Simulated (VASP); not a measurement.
Here is a VASP 6.6.1 calculation.

Contents of INCAR:

```
PREC = Accurate
ENCUT = 520
EDIFF = 1E-6
ISMEAR = 0
SIGMA = 0.1
LREAL = F
LASPH = T
NELM = 120
ALGO = Normal
ISIF = 2
LWAVE = F
LCHARG = T
GGA = PE
LELF = T
LVHAR = T
NBANDS = 7
GGA_COMPAT = F
```

Contents of KPOINTS:

```
Automatic mesh
0
Gamma
  15 15 6
```

File POSCAR:

```
Mg
1.0
    2.9340148199      0.0000000000      0.0000000000
   -1.4670074099      2.5409313691      0.0000000000
    0.0000000000      0.0000000000      7.2025377400
Mg
1
Direct
    0.0000000000      0.0000000000      0.0000000000
```

Potentials or basis: VASP PAW PBE potentials, release 64 (Mg).

Command:

```bash
$ cat potpaw_PBE.64/Mg/POTCAR > POTCAR
$ mpirun -np 1 vasp_std > vasp.out
```

Predict the pressure.

1.7 GPa.

Predict the band gap on the k mesh.

zero (bands 1 and 2 overlap by 2.34 eV).

Stress tensor (GPa, compression positive):
```
 2.66  0.00  0.00
 0.00  2.66  0.00
 0.00  0.00 -0.08
```

The PBE single point behind this took 29 s of wall time on one MPI rank of Intel Xeon Platinum 8259CL (Skylake/Cascade Lake). The host was shared with other jobs.
